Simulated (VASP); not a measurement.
# Sb2Pd2Se (R-3m) in VASP: a series of runs

Runs on Sb2Pd2Se. Level: PBE. Tasks: single point.

Everything below comes from runs of VASP 6.6.1. Logs are shortened: lines on timing, memory, paths and dates and some standing lists are left out, and cuts for length are marked.

### 1 The cell of the first run

Symmetry: R-3m, No. 166, trigonal system. Conventional cell: a = 3.838 Å, b = 3.838 Å, c = 27.435 Å, α = 90.00°, β = 90.00°, γ = 120.00°. Sb (site symmetry 3m) has 3 Pd at 2.73 Å and 3 Se at 2.77 Å within 3.6 Å. Pd (site symmetry 3m) has 3 Sb at 2.73 Å and 3 Pd at 3.44 Å within 3.6 Å. Within 4.0 Å of Se (site symmetry -3m) lie 6 Sb at 2.77 Å and 6 Se at 3.84 Å and 6 Pd at 3.94 Å.

### 2 Single point, PBE

File INCAR:

```
SYSTEM = Sb2Pd2Se
PREC     = Accurate       ! precision mode
ENCUT    = 500            ! plane-wave cutoff, eV
EDIFF    = 1E-6           ! SCF threshold, eV
ISMEAR   = -1             ! smearing method
SIGMA    = 0.0118         ! smearing width, eV
LREAL    = .False.        ! projectors in reciprocal space
LASPH    = .True.         ! aspherical terms in the spheres
NELM     = 120            ! most SCF steps
ALGO     = Normal         ! electronic algorithm
ISIF     = 2              ! what is computed and relaxed
LWAVE    = .False.        ! write WAVECAR
LCHARG   = .False.        ! write CHGCAR
GGA      = PE             ! functional
NBANDS   = 26             ! bands
GGA_COMPAT= .False.
```

File KPOINTS:

```
Automatic mesh
0
Gamma
  6 6 6
  0 0 0
```

File POSCAR:

```
Sb2Pd2Se
1.0
    1.9190266000      3.3238470100      0.0000000000
   -1.9190266000      3.3238470100      0.0000000000
    0.0000000000     -2.2158983500      9.1451598400
Sb Pd Se
2 2 1
Direct
    0.3942000000      0.3942000000      0.1826000000
    0.6058000000      0.6058000000      0.8174000000
    0.7854000000      0.7854000000      0.3562000000
    0.2146000000      0.2146000000      0.6438000000
    0.0000000000      0.0000000000      0.0000000000
```

Potentials or basis: VASP PAW PBE potentials, release 64 (Sb, Pd, Se).

The run is started by

```bash
> cat potpaw_PBE.64/Sb/POTCAR potpaw_PBE.64/Pd/POTCAR potpaw_PBE.64/Se/POTCAR > POTCAR
> mpirun -np 1 vasp_std > vasp.out
```

OUTCAR:

```text
SYSTEM = Sb2Pd2Se
   PREC = Accurate
   ENCUT = 500
   EDIFF = 1E-6
   ISMEAR = -1
   LREAL = .False.
   LASPH = .True.
   NELM = 120
   ISIF = 2
   GGA = PE

 ion  position               nearest neighbor table
   1  0.394  0.394  0.183-   3 2.73   3 2.73   3 2.73   5 2.77   5 2.77   5 2.77
   2  0.606  0.606  0.817-   4 2.73   4 2.73   4 2.73   5 2.77   5 2.77   5 2.77
   3  0.785  0.785  0.356-   1 2.73   1 2.73   1 2.73   4 3.44   4 3.44   4 3.44
   4  0.215  0.215  0.644-   2 2.73   2 2.73   2 2.73   3 3.44   3 3.44   3 3.44
   5  0.000  0.000  0.000-   1 2.77   2 2.77   2 2.77   2 2.77   1 2.77   1 2.77

  LATTYP: Found a trigonal (rhomboedric) cell.
 ALAT       =     9.4097907428
 COS(alpha) =     0.9168174837

  Lattice vectors:

 A1 = (   1.9190266000,   1.1079486600,   9.1451598400)
 A2 = (  -1.9190266000,   1.1079486600,   9.1451598400)
 A3 = (   0.0000000000,  -2.2158983500,   9.1451598400)

Analysis of symmetry for initial positions (statically):
=====================================================================
 Subroutine PRICEL returns:
 Original cell was already a primitive cell.

 Routine SETGRP: Setting up the symmetry group for a
 trigonal (rhombohedral) supercell.

 Subroutine GETGRP returns: Found 12 space group operations
 (whereof 12 operations were pure point group operations)
 out of a pool of 12 trial point group operations.

The static configuration has the point symmetry D_3d.

Analysis of symmetry for dynamics (positions and initial velocities):
=====================================================================
 Subroutine PRICEL returns:
 Original cell was already a primitive cell.

 Routine SETGRP: Setting up the symmetry group for a
 trigonal (rhombohedral) supercell.

 Subroutine GETGRP returns: Found 12 space group operations
 (whereof 12 operations were pure point group operations)
 out of a pool of 12 trial point group operations.

The dynamic configuration has the point symmetry D_3d.

 Subroutine INISYM returns: Found 12 space group operations
 (whereof 12 operations are pure point group operations),
 and found     1 'primitive' translations

----------------------------------------------------------------------------------------

                                     Primitive cell

  volume of cell :     116.6657

  direct lattice vectors                    reciprocal lattice vectors
     1.919026600  3.323847010  0.000000000     0.260548759  0.150428103  0.036449159
    -1.919026600  3.323847010  0.000000000    -0.260548759  0.150428103  0.036449159
     0.000000000 -2.215898350  9.145159840     0.000000000  0.000000000  0.109347460

  length of vectors
     3.838049249  3.838049249  9.409790327     0.303055789  0.303055789  0.109347460

  position of ions in fractional coordinates (direct lattice)
     0.394200000  0.394200000  0.182600000
     0.605800000  0.605800000  0.817400000
     0.785400000  0.785400000  0.356200000
     0.214600000  0.214600000  0.643800000
     0.000000000  0.000000000  0.000000000

  ion indices of the primitive-cell ions
   primitive index   ion index
                 1           1
                 2           2
                 3           3
                 4           4
                 5           5

----------------------------------------------------------------------------------------

 KPOINTS: Automatic mesh

Automatic generation of k-mesh.
 Grid dimensions read from file:
 generate k-points for:    6    6    6

 Generating k-lattice:

  Cartesian coordinates                     Fractional coordinates (reciprocal lattice)
     0.043424793  0.025071350  0.006074860     0.166666667  0.000000000  0.000000000
    -0.043424793  0.025071350  0.006074860     0.000000000  0.166666667  0.000000000
     0.000000000  0.000000000  0.018224577     0.000000000  0.000000000  0.166666667

  Length of vectors
     0.050509298  0.050509298  0.018224577

  Shift w.r.t. Gamma in fractional coordinates (k-lattice)
     0.000000000  0.000000000  0.000000000

 Subroutine IBZKPT returns following result:
 ===========================================

 Found     32 irreducible k-points:

 Following reciprocal coordinates:
            Coordinates               Weight
  0.000000  0.000000  0.000000      1.000000
  0.166667  0.000000 -0.000000      6.000000
  0.333333  0.000000 -0.000000      6.000000
  0.500000  0.000000 -0.000000      3.000000
  0.166667  0.166667 -0.000000      6.000000
  0.333333  0.166667 -0.000000     12.000000
[... 16 lines left out ...]
  0.333333  0.333333  0.166667      6.000000
  0.500000  0.333333  0.166667     12.000000
 [... further k-points ...]
   k-points           NKPTS =     32   k-points in BZ     NKDIM =     32   number of bands    NBANDS=     26
   number of dos      NEDOS =    301   number of ions     NIONS =      5
   total plane-waves  NPLWV =  54880
   dimension x,y,z NGX =    28 NGY =   28 NGZ =   70
   dimension x,y,z NGXF=    56 NGYF=   56 NGZF=  140
   ions per type =               2   2   1
   NGX,Y,Z   is equivalent  to a cutoff of  12.13, 12.13, 12.37 a.u.
   NGXF,Y,Z  is equivalent  to a cutoff of  24.26, 24.26, 24.73 a.u.
 SYSTEM =  Sb2Pd2Se
   PREC   = accura    normal or accurate (medium, high low for compatibility)
   ISTART =      0    job   : 0-new  1-cont  2-samecut
   ICHARG =      2    charge: 1-file 2-atom 10-const
   ISPIN  =      1    spin polarized calculation?
   LNONCOLLINEAR =      F non collinear calculations
   LSORBIT =      F    spin-orbit coupling
   LASPH  =      T    aspherical Exc in radial PAW
   ENCUT  =  500.0 eV  36.75 Ry    6.06 a.u.   7.00  7.00 17.16*2*pi/ulx,y,z
   NELM   =    120;   NELMIN=  2; NELMDL= -5     # of ELM steps
   EDIFF  = 0.1E-05   stopping-criterion for ELM
   LREAL  =      F    real-space projection
   EDIFFG = 0.1E-04   stopping-criterion for IOM
   NSW    =      0    number of steps for IOM
   IBRION =     -1    ionic relax: 0-MD 1-quasi-New 2-CG
   NFREE  =      0    steps in history (QN), initial steepest desc. (CG)
   ISIF   =      2    stress and relaxation
   ISYM   =      2    0-nonsym 1-usesym 2-fastsym
   POTIM  = 0.5000    time-step for ionic-motion
   TEBEG  =    0.0;   TEEND  =   0.0 temperature during run
   PSTRESS=    0.0 pullay stress
   NELECT =      36.0000    total number of electrons
   NUPDOWN=      -1.0000    fix difference up-down
   EMIN   =  10.00;   EMAX   =-10.00  energy-range for DOS
   EFERMI =   0.00;   METHOD = LEGACY
   ISMEAR =    -1;   SIGMA  =   0.01  broadening in eV -4-tet -1-fermi 0-gaus
   EFERMI_NEDOS =   21; number of points for ismear=-14 and -15
   IALGO  =     38    algorithm
   IMIX   =      4    mixing-type and parameters
     AMIX     =   0.40;   BMIX     =  1.00
     AMIX_MAG =   1.60;   BMIX_MAG =  1.00
  volume/ion in A,a.u.               =      23.33       157.46
  Fermi-wavevector in a.u.,A,eV,Ry     =   1.106270  2.090548 16.651270  1.223834
  Thomas-Fermi vector in A             =   2.242769
   LORBIT       =      0    0 simple, 1 ext, 2 COOP (PROOUT), +10 PAW based schemes
   GGA     = PE    functional components
   LHFCALC =     F    Hartree Fock is set to
   AEXX    =    0.0000 exact exchange contribution
   IVDW    =     0    specifies the selected vdW correction
   LEPSILON=     F    determine dielectric tensor
   LRPA    =     F    only Hartree local field effects (RPA)
 non-spin polarized calculation
  energy-cutoff  :      500.00
  volume of cell :      116.67
 maximum number of plane-waves:      2981
   NGX = 13   NGY = 13   NGZ = 35

 number of electron      36.0000004 magnetization

 Free energy of the ion-electron system (eV)
  ---------------------------------------------------
  ext. energy  EPLUGINS =         0.00000000
  ---------------------------------------------------
  free energy    TOTEN  =       -21.74118996 eV

  energy without entropy =      -21.73953397  energy(sigma->0) =      -21.74036196

 E-fermi :   6.7658     XC(G=0): -10.3550

 val. band max:        6.7580865593   @ k =   0.5000   0.3333  -0.0000
 cond. band min:       6.7813300215   @ k =   0.3333   0.3333  -0.0000
 fundamental gap:      0.0232434622
 Fermi energy:         6.7658136537

 k-point     1 :       0.0000    0.0000    0.0000
  band No.  band energies     occupation
      1      -8.7846      2.00000
      2      -4.0632      2.00000
      3      -1.7768      2.00000
      4       2.8056      2.00000
      5       3.7215      2.00000
      6       3.7215      2.00000
[... 18 lines left out ...]
     25      13.5353      0.00000
     26      13.6016      0.00000

 k-point     2 :       0.1667    0.0000   -0.0000
  band No.  band energies     occupation
      1      -8.5214      2.00000
      2      -3.7658      2.00000
      3      -1.8537      2.00000
      4       2.1412      2.00000
      5       2.8170      2.00000
      6       3.2306      2.00000
[... 18 lines left out ...]
     25      13.4535      0.00000
     26      13.8833      0.00000

 k-point     3 :       0.3333    0.0000   -0.0000
  band No.  band energies     occupation
      1      -7.8539      2.00000
      2      -3.1374      2.00000
      3      -2.3520      2.00000
      4       1.0804      2.00000
      5       2.1785      2.00000
      6       2.6075      2.00000
[... 18 lines left out ...]
     25      12.7244      0.00000
     26      13.7238      0.00000

 k-point     4 :       0.5000    0.0000   -0.0000
  band No.  band energies     occupation
      1      -7.3855      2.00000
      2      -3.4427      2.00000
      3      -1.9861      2.00000
      4       0.3122      2.00000
      5       2.1660      2.00000
      6       2.3552      2.00000
[... 18 lines left out ...]
     25      12.7816      0.00000
     26      14.1516      0.00000
[... 496 lines left out ...]
      1      -7.4121      2.00000
      2      -3.0934      2.00000
      3      -2.3616      2.00000
      4       0.6740      2.00000
      5       1.6863      2.00000
      6       2.0903      2.00000
[... 18 lines left out ...]
     25      13.0413      0.00000
     26      13.4282      0.00000

 k-point    23 :       0.3333    0.3333    0.1667
  band No.  band energies     occupation
      1      -7.8537      2.00000
      2      -3.1356      2.00000
      3      -2.3638      2.00000
      4       1.0819      2.00000
      5       2.3074      2.00000
      6       2.6054      2.00000
[... 18 lines left out ...]
     25      12.7225      0.00000
     26      13.7767      0.00000

 k-point    24 :       0.5000    0.3333    0.1667
  band No.  band energies     occupation
      1      -7.4120      2.00000
      2      -3.0914      2.00000
      3      -2.3657      2.00000
      4       0.6684      2.00000
      5       1.6767      2.00000
      6       2.0878      2.00000
[... 18 lines left out ...]
     25      12.7175      0.00000
     26      13.5589      0.00000

 [... further k-points ...]
[... 5 lines left out ...]
  --------------------------------------------------------------------------------------
  -------------------------------------------------------------------------------------
  Total        0.8586511      0.8586487      1.8926846      0.0000000     -0.0000001      0.0000000
  in kB       11.7919057     11.7918733     25.9923477      0.0000000     -0.0000010      0.0000000
  external PRESSURE =      16.5253756 kB  Pullay stress =       0.0000000 kB

 VOLUME and BASIS-vectors are now :
 -----------------------------------------------------------------------------
  energy-cutoff  :      500.00
  volume of cell :      116.67
      direct lattice vectors                 reciprocal lattice vectors
     1.919026600  3.323847010  0.000000000     0.260548759  0.150428103  0.036449159
    -1.919026600  3.323847010  0.000000000    -0.260548759  0.150428103  0.036449159
     0.000000000 -2.215898350  9.145159840     0.000000000  0.000000000  0.109347460

 POSITION                                       TOTAL-FORCE (eV/Angst)
 -----------------------------------------------------------------------------------
      0.00000      2.21590      1.66991         0.000000     -0.000000      2.665573
      0.00000      2.21590      7.47525         0.000000      0.000000     -2.665573
      0.00000      4.43180      3.25751         0.000000     -0.000000      0.034899
      0.00000     -0.00000      5.88765         0.000000      0.000000     -0.034899
      0.00000      0.00000      0.00000        -0.000000     -0.000000      0.000000
 -----------------------------------------------------------------------------------
    total drift:                                0.000000      0.000000      0.000000

  FREE ENERGIE OF THE ION-ELECTRON SYSTEM (eV)
  ---------------------------------------------------
  free  energy   TOTEN  =       -21.7411899570 eV

  energy  without entropy=      -21.7395339719  energy(sigma->0) =      -21.74036196
```

Run time: 2 min. Hardware: 1 thread of Intel Xeon 8481C, shared host; peak memory 0.28 GiB.

What came out:

* Free energy: -21.7412 eV
* Pressure: 1.7 GPa
* Largest force: 2.666 eV/Å
* Band gap on the k mesh: zero (bands 18 and 19 overlap by 1.07 eV)

Forces in eV/Å, atoms in the order of the input:
```
Sb   0.000  0.000  2.666
Sb   0.000  0.000 -2.666
Pd   0.000  0.000  0.035
Pd   0.000  0.000 -0.035
Se   0.000  0.000  0.000
```

Stress tensor (GPa, compression positive):
```
1.18 0.00 0.00
0.00 1.18 0.00
0.00 0.00 2.60
```

Caveat: spin-orbit coupling is left out, which moves the levels of the heavy elements; forces of over 1 eV/Å act on the atoms, so gaps and moduli don't describe the material at rest.

### 3 Single point, PBE

File INCAR:

```
  ALGO = Normal
  EDIFF = 1E-6
  ENCUT = 500
  GGA = PE
  GGA_COMPAT = F
  ISIF = 2
  ISMEAR = -1
  LASPH = T
  LCHARG = F
  LREAL = F
  LWAVE = F
  NBANDS = 26
  NELM = 120
  PREC = Accurate
  SIGMA = 0.0118
```

File KPOINTS:

```
k-points
0
Gamma
  6 6 6
```

POSCAR is that of step 2.

Potentials or basis: VASP PAW PBE potentials, release 64 (Sb, Pd, Se).

The run is started by

```bash
> cat potpaw_PBE.64/Sb/POTCAR potpaw_PBE.64/Pd/POTCAR potpaw_PBE.64/Se/POTCAR > POTCAR
> mpirun -np 1 vasp_std > vasp.out
```

Wall time 1.7 min (1 thread of Intel Xeon 8481C, shared host); peak memory 0.27 GiB.

It converged, with:

| Quantity | Value |
| --- | --- |
| Free energy | -21.7412 eV |
| Pressure | 1.7 GPa |
| Largest force | 2.666 eV/Å |
| Band gap on the k mesh | zero (bands 18 and 19 overlap by 1.07 eV) |

Forces in eV/Å, atoms in the order of the input:
```
Sb   0.000  0.000  2.666
Sb   0.000  0.000 -2.666
Pd   0.000  0.000  0.035
Pd   0.000  0.000 -0.035
Se   0.000  0.000  0.000
```

Stress tensor (GPa, compression positive):
```
1.18 0.00 0.00
0.00 1.18 0.00
0.00 0.00 2.60
```

Levels at points of the mesh, in eV from the Fermi level:
| k point | band 14 | band 15 | band 16 | band 17 | band 18 | band 19 | band 20 | band 21 | band 22 | band 23 |
| --- | --- | --- | --- | --- | --- | --- | --- | --- | --- | --- |
| (0.00, 0.00, 0.00) | -1.81 | -1.81 | -1.69 | -1.66 | 0.92 | 1.56 | 1.56 | 1.86 | 3.64 | 3.64 |
| (0.50, 0.00, 0.00) | -1.51 | -1.47 | -1.10 | -1.03 | -0.21 | 0.28 | 0.83 | 2.12 | 2.47 | 3.58 |
| (0.50, 0.50, 0.00) | -1.51 | -1.48 | -1.47 | -1.01 | -0.67 | -0.15 | 1.28 | 2.61 | 3.01 | 3.61 |
| (0.00, 0.00, 0.50) | -1.84 | -1.74 | -1.74 | -0.48 | -0.15 | 1.68 | 1.68 | 2.83 | 3.47 | 3.47 |

Caveat: spin-orbit coupling is left out, which moves the levels of the heavy elements; forces of over 1 eV/Å act on the atoms, so gaps and moduli don't describe the material at rest.

### 4 Single point, PBE

File INCAR:

```
  PREC = Accurate
  ENCUT = 500
  EDIFF = 1E-6
  ISMEAR = -1
  SIGMA = 0.001
  LREAL = False
  LASPH = True
  NELM = 120
  ALGO = Normal
  ISIF = 2
  LWAVE = False
  LCHARG = False
  GGA = PE
  NBANDS = 26
  GGA_COMPAT = False
```

File KPOINTS:

```
Automatic mesh
0
Gamma
  6 6 6
```

POSCAR is that of step 3.

The run is started by

```bash
> cat potpaw_PBE.64/Sb/POTCAR potpaw_PBE.64/Pd/POTCAR potpaw_PBE.64/Se/POTCAR > POTCAR
> mpirun -np 1 vasp_std > vasp.out
```

It took 82 s on 1 thread of Intel Xeon 8481C, shared host; peak memory 0.28 GiB.

Results (log left out):

```yaml
Free_energy: -21.7401 eV
Pressure: 1.6 GPa
Largest_force: 2.663 eV/Å
Band_gap_on_the_k_mesh: zero (bands 18 and 19 overlap by 1.07 eV)
```

Forces on the atoms (eV/Å):
```
Sb   0.000  0.000  2.663
Sb   0.000  0.000 -2.663
Pd   0.000  0.000  0.033
Pd   0.000  0.000 -0.033
Se   0.000  0.000  0.000
```

Stress tensor (GPa, compression positive):
```
1.16 0.00 0.00
0.00 1.16 0.00
0.00 0.00 2.59
```

Levels at points of the mesh, in eV from the Fermi level:
```
           k point  band 14  band 15  band 16  band 17  band 18  band 19  band 20  band 21  band 22  band 23
(0.00, 0.00, 0.00)    -1.80    -1.80    -1.68    -1.65     0.92     1.57     1.57     1.87     3.65     3.65
(0.50, 0.00, 0.00)    -1.51    -1.46    -1.09    -1.02    -0.20     0.29     0.84     2.12     2.48     3.58
(0.50, 0.50, 0.00)    -1.51    -1.48    -1.47    -1.01    -0.66    -0.15     1.29     2.62     3.01     3.61
(0.00, 0.00, 0.50)    -1.83    -1.74    -1.74    -0.48    -0.14     1.69     1.69     2.83     3.48     3.48
```

Caveat: spin-orbit coupling is left out, which moves the levels of the heavy elements; forces of over 1 eV/Å act on the atoms, so gaps and moduli don't describe the material at rest.

The gap in the log of VASP goes by the Fermi energy; the results here count the filled bands.